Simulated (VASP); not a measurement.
# Cr (I4/mmm) in VASP: relaxation of cell and atoms with PBE

Aim: the relaxation of cell and atoms of Cr with PBE.

All numbers are computed with VASP 6.6.1; they aren't measurements. Logs are shortened: lines on timing, memory, paths and dates and some standing lists are left out, and cuts for length are marked.

## 1. The cell of the first run

Symmetry: I4/mmm, No. 139, tetragonal system. The conventional cell has a = 2.356 Å, b = 2.356 Å, c = 4.259 Å, α = 90.00°, β = 90.00°, γ = 90.00°. Cr (site symmetry 4/mmm) has 12 Cr at 2.36 to 2.70 Å within 3.1 Å.

## 2. Relaxation of cell and atoms, PBE

INCAR reads:

```
SYSTEM = Cr
PREC = Accurate
ENCUT = 600
EDIFF = 1E-6
ISMEAR = 0
SIGMA = 0.1
LREAL = .FALSE.
LASPH = .TRUE.
NELM = 80
ALGO = Fast
ISIF = 3
LWAVE = .FALSE.
LCHARG = .FALSE.
GGA = PE
IBRION = 2
NSW = 100
EDIFFG = -0.01
```

KPOINTS reads:

```
regular mesh
0
G
  32 32 32
  0 0 0
```

POSCAR reads:

```
Cr
1.0
   -1.1778308430      1.1778308430      2.1296386921
    1.1778308430     -1.1778308430      2.1296386921
    1.1778308430      1.1778308430     -2.1296386921
Cr
1
Direct
    0.0000000000      0.0000000000      0.0000000000
```

Potentials or basis: VASP PAW PBE potentials, release 64 (Cr_pv).

Launch:

```bash
cat potpaw_PBE.64/Cr_pv/POTCAR > POTCAR
mpirun -np 1 vasp_std > vasp.out
```

OUTCAR:

```text
SYSTEM = Cr
   PREC = Accurate
   ENCUT = 600
   EDIFF = 1E-6
   ISMEAR = 0
   LREAL = .FALSE.
   LASPH = .TRUE.
   NELM = 80
   ISIF = 3
   GGA = PE
   IBRION = 2
   NSW = 100
   EDIFFG = -0.01

 ion  position               nearest neighbor table
   1  0.000  0.000  0.000-

  LATTYP: Found a body centered tetragonal cell.
 ALAT       =     2.3556616860
 C/A-ratio  =     1.8081023304

  Lattice vectors:

 A1 = (  -1.1778308430,   1.1778308430,   2.1296386921)
 A2 = (   1.1778308430,  -1.1778308430,   2.1296386921)
 A3 = (   1.1778308430,   1.1778308430,  -2.1296386921)

Analysis of symmetry for initial positions (statically):
=====================================================================
 Subroutine PRICEL returns:
 Original cell was already a primitive cell.

 Routine SETGRP: Setting up the symmetry group for a
 body centered tetragonal supercell.

 Subroutine GETGRP returns: Found 16 space group operations
 (whereof 16 operations were pure point group operations)
 out of a pool of 16 trial point group operations.

The static configuration has the point symmetry D_4h.

Analysis of symmetry for dynamics (positions and initial velocities):
=====================================================================
 Subroutine PRICEL returns:
 Original cell was already a primitive cell.

 Routine SETGRP: Setting up the symmetry group for a
 body centered tetragonal supercell.

 Subroutine GETGRP returns: Found 16 space group operations
 (whereof 16 operations were pure point group operations)
 out of a pool of 16 trial point group operations.

The dynamic configuration has the point symmetry D_4h.

 Subroutine INISYM returns: Found 16 space group operations
 (whereof 16 operations are pure point group operations),
 and found     1 'primitive' translations

----------------------------------------------------------------------------------------

                                     Primitive cell

  volume of cell :      11.8177

  direct lattice vectors                    reciprocal lattice vectors
    -1.177830843  1.177830843  2.129638692     0.000000000  0.424509175  0.234781610
     1.177830843 -1.177830843  2.129638692     0.424509175  0.000000000  0.234781610
     1.177830843  1.177830843 -2.129638692     0.424509175  0.424509175  0.000000000

  length of vectors
     2.703688582  2.703688582  2.703688582     0.485108693  0.485108693  0.600346633

  position of ions in fractional coordinates (direct lattice)
     0.000000000  0.000000000  0.000000000

  ion indices of the primitive-cell ions
   primitive index   ion index
                 1           1

----------------------------------------------------------------------------------------

 KPOINTS: regular mesh

Automatic generation of k-mesh.
 Grid dimensions read from file:
 generate k-points for:   32   32   32

 Generating k-lattice:

  Cartesian coordinates                     Fractional coordinates (reciprocal lattice)
     0.000000000  0.013265912  0.007336925     0.031250000 -0.000000000  0.000000000
     0.013265912  0.000000000  0.007336925    -0.000000000  0.031250000  0.000000000
     0.013265912  0.013265912  0.000000000     0.000000000  0.000000000  0.031250000

  Length of vectors
     0.015159647  0.015159647  0.018760832

  Shift w.r.t. Gamma in fractional coordinates (k-lattice)
     0.000000000  0.000000000  0.000000000

 Subroutine IBZKPT returns following result:
 ===========================================

 Found   2393 irreducible k-points:

 Following reciprocal coordinates:
            Coordinates               Weight
  0.000000  0.000000  0.000000      1.000000
  0.031250  0.000000 -0.000000      8.000000
  0.062500  0.000000 -0.000000      8.000000
  0.093750  0.000000 -0.000000      8.000000
  0.125000  0.000000 -0.000000      8.000000
  0.156250  0.000000  0.000000      8.000000
[... 16 lines left out ...]
  0.187500  0.031250  0.000000     16.000000
  0.218750  0.031250  0.000000     16.000000
 [... further k-points ...]
   k-points           NKPTS =   2393   k-points in BZ     NKDIM =   2393   number of bands    NBANDS=     10
   number of dos      NEDOS =    301   number of ions     NIONS =      1
   total plane-waves  NPLWV =  13824
   dimension x,y,z NGX =    24 NGY =   24 NGZ =   24
   dimension x,y,z NGXF=    48 NGYF=   48 NGZF=   48
   ions per type =               1
   NGX,Y,Z   is equivalent  to a cutoff of  14.76, 14.76, 14.76 a.u.
   NGXF,Y,Z  is equivalent  to a cutoff of  29.51, 29.51, 29.51 a.u.
 SYSTEM =  Cr
   PREC   = accura    normal or accurate (medium, high low for compatibility)
   ISTART =      0    job   : 0-new  1-cont  2-samecut
   ICHARG =      2    charge: 1-file 2-atom 10-const
   ISPIN  =      1    spin polarized calculation?
   LNONCOLLINEAR =      F non collinear calculations
   LSORBIT =      F    spin-orbit coupling
   LASPH  =      T    aspherical Exc in radial PAW
   ENCUT  =  600.0 eV  44.10 Ry    6.64 a.u.   5.40  5.40  5.40*2*pi/ulx,y,z
   NELM   =     80;   NELMIN=  2; NELMDL= -5     # of ELM steps
   EDIFF  = 0.1E-05   stopping-criterion for ELM
   LREAL  =      F    real-space projection
   EDIFFG = -.1E-01   stopping-criterion for IOM
   NSW    =    100    number of steps for IOM
   IBRION =      2    ionic relax: 0-MD 1-quasi-New 2-CG
   NFREE  =      1    steps in history (QN), initial steepest desc. (CG)
   ISIF   =      3    stress and relaxation
   ISYM   =      2    0-nonsym 1-usesym 2-fastsym
   POTIM  = 0.5000    time-step for ionic-motion
   TEBEG  =    0.0;   TEEND  =   0.0 temperature during run
   PSTRESS=    0.0 pullay stress
   NELECT =      12.0000    total number of electrons
   NUPDOWN=      -1.0000    fix difference up-down
   EMIN   =  10.00;   EMAX   =-10.00  energy-range for DOS
   EFERMI =   0.00;   METHOD = LEGACY
   ISMEAR =     0;   SIGMA  =   0.10  broadening in eV -4-tet -1-fermi 0-gaus
   EFERMI_NEDOS =   21; number of points for ismear=-14 and -15
   IALGO  =     68    algorithm
   IMIX   =      4    mixing-type and parameters
     AMIX     =   0.40;   BMIX     =  1.00
     AMIX_MAG =   1.60;   BMIX_MAG =  1.00
  volume/ion in A,a.u.               =      11.82        79.75
  Fermi-wavevector in a.u.,A,eV,Ry     =   1.645475  3.109497 36.838977  2.707588
  Thomas-Fermi vector in A             =   2.735266
   LORBIT       =      0    0 simple, 1 ext, 2 COOP (PROOUT), +10 PAW based schemes
   GGA     = PE    functional components
   LHFCALC =     F    Hartree Fock is set to
   AEXX    =    0.0000 exact exchange contribution
   IVDW    =     0    specifies the selected vdW correction
   LEPSILON=     F    determine dielectric tensor
   LRPA    =     F    only Hartree local field effects (RPA)
 conjugate gradient relaxation of ions
 non-spin polarized calculation
 RMM-DIIS sequential band-by-band and
 Gauss-broadening in eV      SIGMA  =   0.10
  energy-cutoff  :      600.00
  volume of cell :       11.82
 maximum number of plane-waves:       413
 NGX is ok and might be reduce to    24
   NGX = 11   NGY = 11   NGZ = 11

--------------------------------------- Ionic step        1  -------------------------------------------

 number of electron      12.0000002 magnetization

 Free energy of the ion-electron system (eV)
  ---------------------------------------------------
  ext. energy  EPLUGINS =         0.00000000
  ---------------------------------------------------
  free energy    TOTEN  =        -9.25467004 eV

  energy without entropy =       -9.24947751  energy(sigma->0) =       -9.25207377

------------------------ aborting loop because EDIFF is reached ----------------------------------------

  FORCE on cell =-STRESS in cart. coord.  units (eV):
  Direction    XX          YY          ZZ          XY          YZ          ZX
  --------------------------------------------------------------------------------------
  -------------------------------------------------------------------------------------
  Total        0.0229847      0.0229847     -0.1058887      0.0000000     -0.0000000      0.0000000
  in kB        3.1161418      3.1161418    -14.3558326      0.0000000     -0.0000000      0.0000000
  external PRESSURE =      -2.7078496 kB  Pullay stress =       0.0000000 kB
[... 265 lines left out ...]
  energy  without entropy=       -9.2497709281  energy(sigma->0) =       -9.25236815

--------------------------------------- Ionic step        9  -------------------------------------------

 number of electron      12.0000001 magnetization

 Free energy of the ion-electron system (eV)
  ---------------------------------------------------
  ext. energy  EPLUGINS =         0.00000000
  ---------------------------------------------------
  free energy    TOTEN  =        -9.25496524 eV

  energy without entropy =       -9.24976925  energy(sigma->0) =       -9.25236724

 E-fermi :  10.7501     XC(G=0): -13.5288

 val. band max:       10.7499930078   @ k =   0.3125   0.1250   0.1250
 cond. band min:      10.7500814465   @ k =   0.2500   0.1562   0.0313
 fundamental gap:      0.0000884387
 Fermi energy:        10.7500583745

 k-point     1 :       0.0000    0.0000    0.0000
  band No.  band energies     occupation
      1     -32.1353      2.00000
      2     -31.9009      2.00000
      3     -31.9009      2.00000
      4       2.9289      2.00000
      5       8.5521      2.00000
      6      10.0524      2.00000
      7      10.9413      0.00683
      8      10.9413      0.00683
      9      12.8410      0.00000
     10      17.9011      0.00000
[... 287 lines left out ...]
 k-point    24 :       0.2188    0.0312    0.0000
  band No.  band energies     occupation
      1     -32.3738      2.00000
      2     -32.1701      2.00000
      3     -31.9037      2.00000
      4       4.8463      2.00000
      5       9.0023      2.00000
      6       9.5557      2.00000
      7      11.1226      0.00000
      8      11.3698      0.00000
      9      12.3048      0.00000
     10      17.9006      0.00000

 [... further k-points ...]
[... 5 lines left out ...]
  --------------------------------------------------------------------------------------
  -------------------------------------------------------------------------------------
  Total       -0.0028027     -0.0028027     -0.0037859      0.0000000     -0.0000000      0.0000000
  in kB       -0.3806522     -0.3806522     -0.5141893      0.0000000     -0.0000000      0.0000000
  external PRESSURE =      -0.4251645 kB  Pullay stress =       0.0000000 kB
[... 16 lines left out ...]
  FREE ENERGIE OF THE ION-ELECTRON SYSTEM (eV)
  ---------------------------------------------------
  free  energy   TOTEN  =        -9.2549652380 eV

  energy  without entropy=       -9.2497692502  energy(sigma->0) =       -9.25236724

 reached required accuracy - stopping structural energy minimisation
```

It took 15 min on 1 thread of AMD EPYC 9R45 (Zen 5), shared host; peak memory 0.47 GiB.

Results:

```
Free energy                            : -9.2550 eV
Relaxed volume                         : 11.80 Å³/atom
Relaxed cell                           : a = 2.697 Å, b = 2.697 Å, c = 2.697 Å, α = 128.12°, β = 128.12°, γ = 76.43°
Space group after relaxing (to 0.05 Å) : I4/mmm (No. 139)
Energy gained by relaxing              : 0.3 meV/atom
Ionic steps                            : 9
Pressure after relaxing                : 0.0 GPa
Band gap on the k mesh                 : zero (band 6 reaches 12.18 eV, above the bottom of band 7 at 10.29 eV)
```

Step by step:
```csv
step,energy change (eV),largest force (eV/Å),pressure (GPa),volume (Å³)
1,0.0000,0.0000,-0.27,11.82
2,-0.0003,0.0000,0.32,11.78
3,-0.0003,0.0000,0.12,11.79
4,-0.0003,0.0000,0.21,11.79
5,-0.0003,0.0000,0.23,11.78
6,-0.0003,0.0000,-0.08,11.81
7,-0.0003,0.0000,-0.20,11.80
8,-0.0003,0.0000,0.13,11.79
9,-0.0003,0.0000,-0.04,11.80
```

Final structure:
```xyz
1
Lattice="-1.1797 1.1797 2.1191 1.1797 -1.1797 2.1191 1.1797 1.1797 -2.1191" Properties=species:S:1:pos:R:3 pbc="T T T"
Cr    0.0000    0.0000    0.0000
```

Caveat: the run has no spin polarisation. Spin polarisation is off, so any magnetic state and its effect on volume and gap are missing.
